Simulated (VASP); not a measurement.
Crystal: Al3Cu.

```xyz
4
Lattice="3.8688 -0.0221 -0.0087 -0.0221 3.9266 -0.0449 -0.0087 -0.0449 3.9341" Properties=species:S:1:pos:R:3 pbc="T T T"
Al    0.0333    1.9444    1.8986
Al    1.8044    0.0908    2.0634
Al    1.9818    2.0014   -0.0946
Cu    0.0530   -0.0759    0.0094
```

This cell differs from its parent crystal: atoms moved at random and the cell strained at random.

Base run:

```yaml
Program: VASP 6.6.1
Functional: PBEsol
Potentials_or_basis: VASP PAW PBE potentials, release 64 (Al, Cu)
Cutoff: 520 eV
k_mesh: 8 × 8 × 8
Occupations: gaussian, width 0.1 eV
Spin: no spin polarisation
```

Its results: band gap on the k mesh zero (bands 10 and 11 overlap by 3.51 eV); pressure 0.4 GPa; largest force 1.335 eV/Å.

Q: The run is repeated on the same cell with these changes: k mesh from 8 × 8 × 8 to 2 × 2 × 2; further incar settings from ALGO = Fast; EDIFF = 1e-06; NBANDS = 18 to ALGO = Fast; EDIFF = 1e-07; NBANDS = 18. What comes out?

A: Band gap on the k mesh zero (bands 10 and 11 overlap by 3.35 eV); pressure 1.2 GPa; largest force 0.590 eV/Å.

Caveats: some runs use coarse meshes; the PAW data sets were made with another functional, which shifts forces and pressure a little.

Timing: of two timed runs behind this (PBEsol single point; inputs of 4 atoms), the shorter took 24 s of wall time and the longer 8.4 min, on one MPI rank of Intel Xeon 8259CL. Launch command: `mpirun -np 1 vasp_std > vasp.out`. The hosts were shared with other jobs.
